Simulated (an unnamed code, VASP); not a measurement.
## LiGaO4 in VASP and in the unnamed code

Contents of INCAR:

```
SYSTEM = LiGaO4
ALGO     = Normal         ! electronic algorithm
EDIFF    = 1E-7           ! SCF threshold, eV
ENCUT    = 520            ! plane-wave cutoff, eV
GGA      = PE             ! functional
ISIF     = 2              ! what is computed and relaxed
ISMEAR   = 0              ! smearing method
LASPH    = .True.         ! aspherical terms in the spheres
LCHARG   = .False.        ! write CHGCAR
LREAL    = .False.        ! projectors in reciprocal space
LWAVE    = .False.        ! write WAVECAR
NBANDS   = 29             ! bands
NELM     = 80             ! most SCF steps
PREC     = Accurate       ! precision mode
SIGMA    = 0.1            ! smearing width, eV
```

The input KPOINTS:

```
k-points
0
Gamma
  6 6 4
  0 0 0
```

The input POSCAR:

```
LiGaO4
1.0
    3.3729473800      0.0000000000      0.0000000000
    0.0000000000      3.3729473800      0.0000000000
    0.0000000000      0.0000000000      4.7700679200
Li Ga O
1 1 4
Direct
    0.0000000000      0.0000000000      0.0000000000
    0.5000000000      0.5000000000      0.5000000000
    0.5000000000      0.0000000000      0.2500000000
    0.0000000000      0.5000000000      0.7500000000
    0.5000000000      0.0000000000      0.7500000000
    0.0000000000      0.5000000000      0.2500000000
```

Input for the unnamed code:

```yaml
crystal:
  lattice:
    - [3.37294738, 0.0, 0.0]
    - [0.0, 3.37294738, 0.0]
    - [0.0, 0.0, 4.77006792]
  atoms:
    - { symbol: Li, position: [0.0, 0.0, 0.0] }
    - { symbol: Ga, position: [0.5, 0.5, 0.5] }
    - { symbol: O, position: [0.5, 0.0, 0.25] }
    - { symbol: O, position: [0.0, 0.5, 0.75] }
    - { symbol: O, position: [0.5, 0.0, 0.75] }
    - { symbol: O, position: [0.0, 0.5, 0.25] }
basis:
  ecutwfc: 420
kpoints:
  mp_grid: { grid: [6, 6, 4] }
hamiltonian:
  xc: pbe
scf:
  occupations: { method: gaussian, width: 0.1 }
  lower_state_search: "off"
output:
  forces: true
  stress: true
  eigenvalues: true
```

Alike in both runs: task single point; functional PBE; k mesh 6 × 6 × 4; occupations gaussian, width 0.1 eV; no spin polarisation.

```csv
,VASP,unnamed code
version,VASP 6.6.1,unnamed code
potentials or method,"VASP PAW PBE potentials, release 64 (Li_sv, Ga_d, O)","scalar-relativistic, plane waves, PAW"
plane-wave cutoff (eV),520,420
valence electrons in the cell,40,40
```

```csv
,VASP,unnamed code,unnamed code less VASP
gap on the k mesh at the Fermi level (eV),none,none,-
rms of the force components (eV/Å),0.081,0.104,+0.0226
```

Atom by atom the forces differ by 0.023 eV/Å (rms over components). A gap of «none» marks a metal or a gap that the smearing closes. The functional is the same, so the differences come from potentials, cutoffs and numerics.

Noted on VASP's run: the cutoff is under 1.25 times that of the potentials, so the pressure is a little rough.

Cost of the runs:

|  | VASP | unnamed code |
| --- | --- | --- |
| wall time | not given | 2.6 s |
| run on | 1 core | 1 thread |
| processor | Intel Xeon Platinum 8375C (Ice Lake) | Arm Neoverse V1 |
| launch command | `mpirun -np 1 vasp_std > vasp.out` | `dft run input.yaml --threads 1 --pin off --max-ram 2048MiB --backend cpu --events-out ev --progress --plain --runs-dir out` |

Each run was timed once on a host shared with other jobs, which can slow it. A run may also have computed things that aren't shown. The unnamed code was a development build. These times show the scale of the cost.
